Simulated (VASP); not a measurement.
Write the native input for VASP 6.6.1 that does the following.

| Property | Result |
| --- | --- |
| Task | single point |
| Functional | r2SCAN |
| Potentials or basis | VASP PAW PBE potentials, release 64 (Mg) |
| Cutoff | 520 eV |
| k mesh | 11 × 11 × 6 |
| Occupations | gaussian, width 0.6 eV |
| Spin | no spin polarisation |
| Dipole correction | no |
| Further INCAR settings | ALGO = Normal; EDIFF = 1e-06; NBANDS = 9 |

Crystal: Mg.

```
Mg
1.0
     3.17926    0.00000    0.00000
    -1.58963    2.75332    0.00000
     0.00000    0.00000    5.15689
Mg
2
Direct
  0.33333 0.66667 0.25000
  0.66667 0.33333 0.75000
```

These files were run (other wordings do the same):

POSCAR

```
Mg
1.0
    3.1792646675      0.0000000000      0.0000000000
   -1.5896323337      2.7533239674      0.0000000000
    0.0000000000      0.0000000000      5.1568903974
Mg
2
Direct
    0.3333333333      0.6666666667      0.2500000000
    0.6666666667      0.3333333333      0.7500000000
```

INCAR.step1

```
SYSTEM = Mg
PREC = Accurate
ENCUT = 520
ISMEAR = 0
SIGMA = 0.6
LREAL = .False.
LASPH = .True.
NELM = 100
NBANDS = 9
GGA = PE
ALGO = Normal
EDIFF = 1E-4
LWAVE = .True.
LCHARG = .False.
```

INCAR.step2

```
SYSTEM = Mg
PREC = Accurate
ENCUT = 520
EDIFF = 1E-6
ISMEAR = 0
SIGMA = 0.6
LREAL = .False.
LASPH = .True.
NELM = 100
ALGO = Normal
ISIF = 2
LWAVE = .False.
LCHARG = .False.
METAGGA = R2SCAN
LMIXTAU = .True.
NBANDS = 9
ISTART = 1
```

KPOINTS

```
regular mesh
0
Gamma
  11 11 6
  0 0 0
```

Potentials or basis: VASP PAW PBE potentials, release 64 (Mg).

Run with:

```bash
$ cat potpaw_PBE.64/Mg/POTCAR > POTCAR
$ cp INCAR.step1 INCAR
$ mpirun -np 1 vasp_std > vasp.out
$ cp INCAR.step2 INCAR
$ mpirun -np 1 vasp_std > vasp.out
```

Results of the run:

```yaml
Pressure: -0.1 GPa
Band_gap_on_the_k_mesh: zero (bands 2 and 3 overlap by 2.07 eV)
```

Caveat: so wide a smearing shifts energies and pressures; the PAW data sets were made with another functional, which shifts forces and pressure a little.

Wall time 33 s on 1 thread of Intel Xeon 8481C (shared host), peak memory 0.17 GiB.
